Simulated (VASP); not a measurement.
Set up this calculation in VASP 6.6.1, as the native input.

```yaml
Task: single point
Functional: PBE
Potentials_or_basis: VASP PAW PBE potentials, release 64 (W_sv, Si)
Cutoff: 520 eV
k_mesh: 5 × 5 × 1
Occupations: gaussian, width 0.1 eV
Spin: no spin polarisation
Dipole_correction: yes
Further_INCAR_settings: ALGO = Fast; EDIFF = 1e-07; NBANDS = 98
```

The structure of SiW12 lies in POSCAR:

```
SiW12
1.0
    5.7094426449      0.0000000000      0.0000000000
    0.0000000000      5.7094426449      0.0000000000
    0.0000000000      0.0000000000     19.4446428585
W Si
12 1
Direct
    0.2500000000      0.2500000000      0.2057121866
    0.2500000000      0.7500000000      0.2057121866
    0.7500000000      0.2500000000      0.2057121866
    0.7500000000      0.7500000000      0.2057121866
    0.0000000000      0.0000000000      0.3071173000
    0.0000000000      0.5000000000      0.3071173000
    0.5000000000      0.0000000000      0.3071173000
    0.5000000000      0.5000000000      0.3071173000
    0.2500000000      0.2500000000      0.4085774635
    0.2500000000      0.7500000000      0.4085774635
    0.7500000000      0.2500000000      0.4085774635
    0.7500000000      0.7500000000      0.4085774635
    0.5000000000      0.5000000000      0.4868434128
```

One way to write it, as run:

INCAR

```
PREC     = Accurate       # precision mode
ENCUT    = 520            # plane-wave cutoff, eV
EDIFF    = 1E-7           # SCF threshold, eV
ISMEAR   = 0              # smearing method
SIGMA    = 0.1            # smearing width, eV
LREAL    = False          # projectors in reciprocal space
LASPH    = True           # aspherical terms in the spheres
NELM     = 60             # most SCF steps
ALGO     = Fast           # electronic algorithm
ISIF     = 2              # what is computed and relaxed
LWAVE    = False          # write WAVECAR
LCHARG   = False          # write CHGCAR
LDIPOL   = True         
IDIPOL   = 3            
DIPOL    = 0.5 0.5 0.321
GGA      = PE             # functional
NBANDS   = 98             # bands
```

KPOINTS

```
regular mesh
0
Gamma
  5 5 1
```

Potentials or basis: VASP PAW PBE potentials, release 64 (W_sv, Si).

The run is started by

```sh
$ cat potpaw_PBE.64/W_sv/POTCAR potpaw_PBE.64/Si/POTCAR > POTCAR
$ mpirun -np 1 vasp_std > vasp.out
```

Results of the run:

```json
{
 "Largest force": "0.787 eV/Å",
 "Band gap on the k mesh": "zero (bands 86 and 87 overlap by 0.16 eV)"
}
```

Caveat: spin-orbit coupling is left out, which moves the levels of the heavy elements.

Wall time 24 min on 1 thread of Oxide Virtual Turin-like Processor, with other jobs on the host, peak memory 0.72 GiB.
